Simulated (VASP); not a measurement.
# K in VASP: a series of runs

The runs below take K through single point, with PBEsol.

Everything below comes from runs of VASP 6.6.1. Logs are shortened: lines on timing, memory, paths and dates and some standing lists are left out, and cuts for length are marked.

### 1 The cell of the first run

The cell holds a slab with vacuum, 4 atoms: a = 4.762 Å, b = 4.762 Å, c = 29.745 Å, α = 90.00°, β = 90.00°, γ = 120.00°.

### 2 Single point, PBEsol

INCAR

```
SYSTEM = K
PREC = Accurate
ENCUT = 520
EDIFF = 1E-6
ISMEAR = 0
SIGMA = 0.1
LREAL = .False.
LASPH = .True.
NELM = 100
ALGO = Normal
ISIF = 2
LWAVE = .False.
LCHARG = .False.
LDIPOL = .True.
IDIPOL = 3
DIPOL = 0.5 0.5 0.500
GGA = PS
NBANDS = 26
```

KPOINTS

```
Automatic mesh
0
Gamma
  6 6 1
  0 0 0
```

POSCAR

```
K
1.0
    4.7623960222      0.0000000000      0.0000000000
   -2.3811980111      4.1243559381      0.0000000000
    0.0000000000      0.0000000000     29.7449568863
K
4
Direct
    0.6666666667      0.3333333333      0.3025722994
    0.3333333333      0.6666666667      0.4341907698
    0.6666666667      0.3333333333      0.5658092302
    0.3333333333      0.6666666667      0.6974277006
```

Potentials or basis: VASP PAW PBE potentials, release 64 (K_sv).

Launch:

```
$ cat potpaw_PBE.64/K_sv/POTCAR > POTCAR
$ mpirun -np 1 vasp_std > vasp.out
```

OUTCAR:

```text
SYSTEM = K
   PREC = Accurate
   ENCUT = 520
   EDIFF = 1E-6
   ISMEAR = 0
   LREAL = .False.
   LASPH = .True.
   NELM = 100
   ISIF = 2
   GGA = PS

 ion  position               nearest neighbor table
   1  0.667  0.333  0.303-
   2  0.333  0.667  0.434-
   3  0.667  0.333  0.566-
   4  0.333  0.667  0.697-

  LATTYP: Found a hexagonal cell.
 ALAT       =     4.7623960222
 C/A-ratio  =     6.2457966006

  Lattice vectors:

 A1 = (   4.7623960222,   0.0000000000,   0.0000000000)
 A2 = (  -2.3811980111,   4.1243559381,   0.0000000000)
 A3 = (   0.0000000000,   0.0000000000,  29.7449568863)

Analysis of symmetry for initial positions (statically):
=====================================================================
 Subroutine PRICEL returns:
 Original cell was already a primitive cell.

 Routine SETGRP: Setting up the symmetry group for a
 hexagonal supercell.

 Subroutine GETGRP returns: Found 12 space group operations
 (whereof 12 operations were pure point group operations)
 out of a pool of 24 trial point group operations.

The static configuration has the point symmetry D_3d.

Analysis of symmetry for dynamics (positions and initial velocities):
=====================================================================
 Subroutine PRICEL returns:
 Original cell was already a primitive cell.

 Routine SETGRP: Setting up the symmetry group for a
 hexagonal supercell.

 Subroutine GETGRP returns: Found 12 space group operations
 (whereof 12 operations were pure point group operations)
 out of a pool of 24 trial point group operations.

The dynamic configuration has the point symmetry D_3d.

 Subroutine INISYM returns: Found 12 space group operations
 (whereof 12 operations are pure point group operations),
 and found     1 'primitive' translations

----------------------------------------------------------------------------------------

                                     Primitive cell

  volume of cell :     584.2450

  direct lattice vectors                    reciprocal lattice vectors
     4.762396022  0.000000000  0.000000000     0.209978338  0.121231050  0.000000000
    -2.381198011  4.124355938  0.000000000     0.000000000  0.242462100  0.000000000
     0.000000000  0.000000000 29.744956886     0.000000000  0.000000000  0.033619144

  length of vectors
     4.762396022  4.762396022 29.744956886     0.242462100  0.242462100  0.033619144

  position of ions in fractional coordinates (direct lattice)
     0.666666667  0.333333333  0.302572299
     0.333333333  0.666666667  0.434190770
     0.666666667  0.333333333  0.565809230
     0.333333333  0.666666667  0.697427701

  ion indices of the primitive-cell ions
   primitive index   ion index
                 1           1
                 2           2
                 3           3
                 4           4

----------------------------------------------------------------------------------------

 KPOINTS: Automatic mesh

Automatic generation of k-mesh.
 Grid dimensions read from file:
 generate k-points for:    6    6    1

 Generating k-lattice:

  Cartesian coordinates                     Fractional coordinates (reciprocal lattice)
     0.034996390  0.020205175  0.000000000     0.166666667 -0.000000000  0.000000000
     0.000000000  0.040410350  0.000000000     0.000000000  0.166666667  0.000000000
     0.000000000  0.000000000  0.033619144     0.000000000  0.000000000  1.000000000

  Length of vectors
     0.040410350  0.040410350  0.033619144

  Shift w.r.t. Gamma in fractional coordinates (k-lattice)
     0.000000000  0.000000000  0.000000000

 Subroutine IBZKPT returns following result:
 ===========================================

 Found      7 irreducible k-points:

 Following reciprocal coordinates:
            Coordinates               Weight
  0.000000  0.000000  0.000000      1.000000
  0.166667  0.000000  0.000000      6.000000
  0.333333  0.000000  0.000000      6.000000
  0.500000  0.000000  0.000000      3.000000
  0.166667  0.166667  0.000000      6.000000
  0.333333  0.166667  0.000000     12.000000
  0.333333  0.333333  0.000000      2.000000
   k-points           NKPTS =      7   k-points in BZ     NKDIM =      7   number of bands    NBANDS=     26
   number of dos      NEDOS =    301   number of ions     NIONS =      4
   total plane-waves  NPLWV = 290304
   dimension x,y,z NGX =    36 NGY =   36 NGZ =  224
   dimension x,y,z NGXF=    72 NGYF=   72 NGZF=  448
   ions per type =               4
   NGX,Y,Z   is equivalent  to a cutoff of  12.57, 12.57, 12.52 a.u.
   NGXF,Y,Z  is equivalent  to a cutoff of  25.13, 25.13, 25.04 a.u.
 SYSTEM =  K
   PREC   = accura    normal or accurate (medium, high low for compatibility)
   ISTART =      0    job   : 0-new  1-cont  2-samecut
   ICHARG =      2    charge: 1-file 2-atom 10-const
   ISPIN  =      1    spin polarized calculation?
   LNONCOLLINEAR =      F non collinear calculations
   LSORBIT =      F    spin-orbit coupling
   LASPH  =      T    aspherical Exc in radial PAW
   ENCUT  =  520.0 eV  38.22 Ry    6.18 a.u.   8.85  8.85 55.31*2*pi/ulx,y,z
   NELM   =    100;   NELMIN=  2; NELMDL= -5     # of ELM steps
   EDIFF  = 0.1E-05   stopping-criterion for ELM
   LREAL  =      F    real-space projection
   EDIFFG = 0.1E-04   stopping-criterion for IOM
   NSW    =      0    number of steps for IOM
   IBRION =     -1    ionic relax: 0-MD 1-quasi-New 2-CG
   NFREE  =      0    steps in history (QN), initial steepest desc. (CG)
   ISIF   =      2    stress and relaxation
   ISYM   =      2    0-nonsym 1-usesym 2-fastsym
   POTIM  = 0.5000    time-step for ionic-motion
   TEBEG  =    0.0;   TEEND  =   0.0 temperature during run
   PSTRESS=    0.0 pullay stress
   NELECT =      36.0000    total number of electrons
   NUPDOWN=      -1.0000    fix difference up-down
   EMIN   =  10.00;   EMAX   =-10.00  energy-range for DOS
   EFERMI =   0.00;   METHOD = LEGACY
   ISMEAR =     0;   SIGMA  =   0.10  broadening in eV -4-tet -1-fermi 0-gaus
   EFERMI_NEDOS =   21; number of points for ismear=-14 and -15
   IALGO  =     38    algorithm
   IMIX   =      4    mixing-type and parameters
     AMIX     =   0.40;   BMIX     =  1.00
     AMIX_MAG =   1.60;   BMIX_MAG =  1.00
  volume/ion in A,a.u.               =     146.06       985.67
  Fermi-wavevector in a.u.,A,eV,Ry     =   0.646612  1.221920  5.688698  0.418108
  Thomas-Fermi vector in A             =   1.714652
   LORBIT       =      0    0 simple, 1 ext, 2 COOP (PROOUT), +10 PAW based schemes
   GGA     = PS    functional components
   LHFCALC =     F    Hartree Fock is set to
   AEXX    =    0.0000 exact exchange contribution
   IVDW    =     0    specifies the selected vdW correction
   LEPSILON=     F    determine dielectric tensor
   LRPA    =     F    only Hartree local field effects (RPA)
 non-spin polarized calculation
 Gauss-broadening in eV      SIGMA  =   0.10
  energy-cutoff  :      520.00
  volume of cell :      584.24
 maximum number of plane-waves:     15831
 NGX is ok and might be reduce to    36

 dipolmoment           0.000000      0.000000      0.000000 electrons x Angstroem

 number of electron      36.0000007 magnetization

 dipolmoment           0.000000      0.000000     -0.000000 electrons x Angstroem

 Free energy of the ion-electron system (eV)
  ---------------------------------------------------
  ext. energy  EPLUGINS =         0.00000000
  ---------------------------------------------------
  free energy    TOTEN  =        -4.21074264 eV

  energy without entropy =       -4.18713086  energy(sigma->0) =       -4.19893675

 E-fermi :  -1.2812     XC(G=0):  -3.3993

 val. band max:       -1.2976732947   @ k =   0.3333   0.0000   0.0000
 cond. band min:      -1.1469315082   @ k =   0.3333   0.1667   0.0000
 fundamental gap:      0.1507417865
 Fermi energy:        -1.2811611261

 k-point     1 :       0.0000    0.0000    0.0000
  band No.  band energies     occupation
      1     -33.4888      2.00000
      2     -33.4888      2.00000
      3     -33.2199      2.00000
      4     -33.2184      2.00000
      5     -17.0433      2.00000
      6     -17.0433      2.00000
[... 18 lines left out ...]
     25       1.2722      0.00000
     26       2.0909      0.00000

 k-point     2 :       0.1667    0.0000    0.0000
  band No.  band energies     occupation
      1     -33.4882      2.00000
      2     -33.4882      2.00000
      3     -33.2193      2.00000
      4     -33.2180      2.00000
      5     -17.0417      2.00000
      6     -17.0417      2.00000
[... 18 lines left out ...]
     25       1.4385      0.00000
     26       1.9062      0.00000

 k-point     3 :       0.3333    0.0000    0.0000
  band No.  band energies     occupation
      1     -33.4872      2.00000
      2     -33.4872      2.00000
      3     -33.2180      2.00000
      4     -33.2172      2.00000
      5     -17.0386      2.00000
      6     -17.0386      2.00000
[... 18 lines left out ...]
     25       1.0354      0.00000
     26       1.3967      0.00000

 k-point     4 :       0.5000    0.0000    0.0000
  band No.  band energies     occupation
      1     -33.4867      2.00000
      2     -33.4867      2.00000
      3     -33.2173      2.00000
      4     -33.2168      2.00000
      5     -17.0425      2.00000
      6     -17.0425      2.00000
[... 18 lines left out ...]
     25       0.6609      0.00000
     26       1.1478      0.00000

 k-point     5 :       0.1667    0.1667    0.0000
  band No.  band energies     occupation
      1     -33.4875      2.00000
      2     -33.4875      2.00000
      3     -33.2183      2.00000
      4     -33.2174      2.00000
      5     -17.0394      2.00000
      6     -17.0394      2.00000
[... 18 lines left out ...]
     25       1.2603      0.00000
     26       1.5271      0.00000

 k-point     6 :       0.3333    0.1667    0.0000
  band No.  band energies     occupation
      1     -33.4867      2.00000
      2     -33.4867      2.00000
      3     -33.2173      2.00000
      4     -33.2168      2.00000
      5     -17.0371      2.00000
      6     -17.0371      2.00000
[... 18 lines left out ...]
     25       0.7241      0.00000
     26       1.2455      0.00000

 k-point     7 :       0.3333    0.3333    0.0000
  band No.  band energies     occupation
      1     -33.4864      2.00000
      2     -33.4864      2.00000
      3     -33.2168      2.00000
      4     -33.2168      2.00000
      5     -17.0363      2.00000
      6     -17.0363      2.00000
[... 18 lines left out ...]
     25       0.6562      0.00000
     26       0.8446      0.00000

------------------------ aborting loop because EDIFF is reached ----------------------------------------

 vacuum level on the upper side and lower side of the slab       (xc-potential included)        -0.341        -0.341

  FORCE on cell =-STRESS in cart. coord.  units (eV):
  Direction    XX          YY          ZZ          XY          YZ          ZX
  --------------------------------------------------------------------------------------
  -------------------------------------------------------------------------------------
  Total       -0.5907810     -0.5907810     -0.4100475      0.0000000      0.0000000      0.0000000
  in kB       -1.6201010     -1.6201010     -1.1244749      0.0000000      0.0000000      0.0000000
  external PRESSURE =      -1.4548923 kB  Pullay stress =       0.0000000 kB

 VOLUME and BASIS-vectors are now :
 -----------------------------------------------------------------------------
  energy-cutoff  :      520.00
  volume of cell :      584.24
      direct lattice vectors                 reciprocal lattice vectors
     4.762396022  0.000000000  0.000000000     0.209978338  0.121231050  0.000000000
    -2.381198011  4.124355938  0.000000000     0.000000000  0.242462100  0.000000000
     0.000000000  0.000000000 29.744956886     0.000000000  0.000000000  0.033619144

 POSITION                                       TOTAL-FORCE (eV/Angst)
 -----------------------------------------------------------------------------------
      2.38120      1.37479      9.00000        -0.000000     -0.000000      0.021723
     -0.00000      2.74957     12.91499        -0.000000     -0.000000      0.033208
      2.38120      1.37479     16.82997         0.000000      0.000000     -0.033208
     -0.00000      2.74957     20.74496         0.000000      0.000000     -0.021723
 -----------------------------------------------------------------------------------
    total drift:                               -0.000000      0.000000      0.000000

  FREE ENERGIE OF THE ION-ELECTRON SYSTEM (eV)
  ---------------------------------------------------
  free  energy   TOTEN  =        -4.2107426360 eV

  energy  without entropy=       -4.1871308625  energy(sigma->0) =       -4.19893675

 vacuum level on the upper side and lower side of the slab         1.187         1.187
```

It took 88 s on 1 thread of AMD EPYC 9R45 (Zen 5), shared host; peak memory 0.58 GiB.

What came out:

```yaml
Free_energy: -4.2107 eV
Largest_force: 0.033 eV/Å
Band_gap_on_the_k_mesh: zero (bands 18 and 19 overlap by 2.03 eV)
```

Forces in eV/Å, atoms in the order of the input:
```
K    0.000  0.000  0.022
K    0.000  0.000  0.033
K    0.000  0.000 -0.033
K    0.000  0.000 -0.022
```

Caveat: the PAW data sets were made with another functional, which shifts forces and pressure a little.

### 3 Single point, PBEsol

Edit INCAR of step 2 so:

```diff
@@ -8,3 +8,3 @@
 LASPH = .True.
-NELM = 100
+NELM = 60
 ALGO = Normal
```

KPOINTS

```
regular mesh
0
Gamma
  21 21 1
  0 0 0
```

POSCAR

```
K
1.0
    4.7623960200      0.0000000000      0.0000000000
   -2.3811980100      4.1243559400      0.0000000000
    0.0000000000      0.0000000000     29.7449568863
K
4
Direct
    0.6666666668      0.3333333332      0.3025722994
    0.3333333332      0.6666666664      0.4341907698
    0.6666666668      0.3333333332      0.5658092302
    0.3333333332      0.6666666664      0.6974277006
```

Potentials or basis: VASP PAW PBE potentials, release 64 (K_sv).

Launch:

```
$ cat potpaw_PBE.64/K_sv/POTCAR > POTCAR
$ mpirun -np 1 vasp_std > vasp.out
```

Run time: 8.2 min. Hardware: 1 thread of AMD EPYC 9R45 (Zen 5), shared host; peak memory 0.91 GiB.

Results (log left out):

- Free energy: -4.2426 eV
- Largest force: 0.041 eV/Å
- Band gap on the k mesh: zero (bands 18 and 19 overlap by 2.03 eV)

Forces on the atoms (eV/Å):
```
K    0.000  0.000  0.041
K    0.000  0.000 -0.009
K    0.000  0.000  0.009
K    0.000  0.000 -0.041
```

Levels at points of the mesh, in eV from the Fermi level:
```csv
k point,band 15,band 16,band 17,band 18,band 19,band 20,band 21,band 22
"(0.00, 0.00, 0.00)",-15.53,-15.53,-1.98,-1.65,-1.08,-0.35,0.56,1.20
```

Caveat: the PAW data sets were made with another functional, which shifts forces and pressure a little.

The gap in the log of VASP goes by the Fermi energy; the results here count the filled bands.